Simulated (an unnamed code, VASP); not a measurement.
## Two plane-wave programs on Ta2F

Contents of INCAR:

```
ALGO = Normal ; EDIFF = 1E-6
ENCUT = 520 ; GGA = PE
ISIF = 2 ; ISMEAR = 0
LASPH = T ; LCHARG = T
LELF = T ; LREAL = F
LVHAR = T ; LWAVE = F
NBANDS = 22 ; NELM = 80
PREC = Accurate ; SIGMA = 0.1
```

The input KPOINTS:

```
k-points
0
Gamma
  6 6 6
```

File POSCAR:

```
Ta2F
1.0
    1.6029987900      0.9254917800      5.4479524900
   -1.6029987900      0.9254917800      5.4479524900
    0.0000000000     -1.8509835600      5.4479524900
Ta F
2 1
Direct
    0.7397471100      0.7397471100      0.7397471100
    0.2602528900      0.2602528900      0.2602528900
    0.0000000000      0.0000000000      0.0000000000
```

Input for the unnamed code:

```yaml
crystal:
  lattice:
    - [1.60299879, 0.92549178, 5.44795249]
    - [-1.60299879, 0.92549178, 5.44795249]
    - [0.0, -1.85098356, 5.44795249]
  atoms:
    - { symbol: Ta, position: [0.73974711, 0.73974711, 0.73974711] }
    - { symbol: Ta, position: [0.26025289, 0.26025289, 0.26025289] }
    - { symbol: F, position: [0.0, 0.0, 0.0] }
basis:
  ecutwfc: 420
kpoints:
  mp_grid: { grid: [6, 6, 6] }
hamiltonian:
  xc: pbe
scf:
  occupations: { method: gaussian, width: 0.1 }
  lower_state_search: "off"
output:
  forces: true
  stress: true
  eigenvalues: true
```

Change from the starting cell: species swapped into the Ho2C type (R-3m, No. 166).

Alike in both runs: task single point; functional PBE; k mesh 6 × 6 × 6; occupations gaussian, width 0.1 eV; no spin polarisation.

|  | VASP | unnamed code |
| --- | --- | --- |
| version | VASP 6.6.1 | unnamed code |
| potentials or method | VASP PAW PBE potentials, release 64 (Ta_pv, F) | scalar-relativistic, plane waves, PAW |
| plane-wave cutoff (eV) | 520 | 420 |
| valence electrons in the cell | 29 | 33 |

|  | VASP | unnamed code | unnamed code less VASP |
| --- | --- | --- | --- |
| gap on the k mesh at the Fermi level (eV) | none | none | - |
| pressure (GPa) | 3.3 | 3.0 | -0.25 |
| traceless stress, the component that is largest in VASP (GPa) | -7.17 | -7.15 | +0.019 |
| rms of the force components (eV/Å) | 1.878 | 1.859 | -0.0190 |

Atom by atom the forces differ by 0.019 eV/Å (rms over components). A gap of «none» marks a metal or a gap that the smearing closes. VASP's potentials hold 29 valence electrons a cell and the unnamed code's 33, so a difference there can come from the potentials and not from the codes.

The k mesh is coarse, so the values compare programs but aren't converged. Spin-orbit coupling is off throughout.

Time and hardware:

|  | unnamed code | VASP |
| --- | --- | --- |
| wall time | 1.6 s | not given |
| run on | 1 thread | 1 core |
| processor | Intel Xeon Platinum 8488C (Sapphire Rapids) | Intel Xeon Platinum 8488C (Sapphire Rapids) |
| launch command | `dft run input.yaml --threads 1 --pin off --max-ram 2560MiB --backend cpu --events-out ev --progress --plain --runs-dir out` | `mpirun -np 1 vasp_std > vasp.out` |

Each run was timed once on a shared host, so it is rough. A time includes anything else that the run computed. The unnamed code was a development build. These times show the scale of the cost.
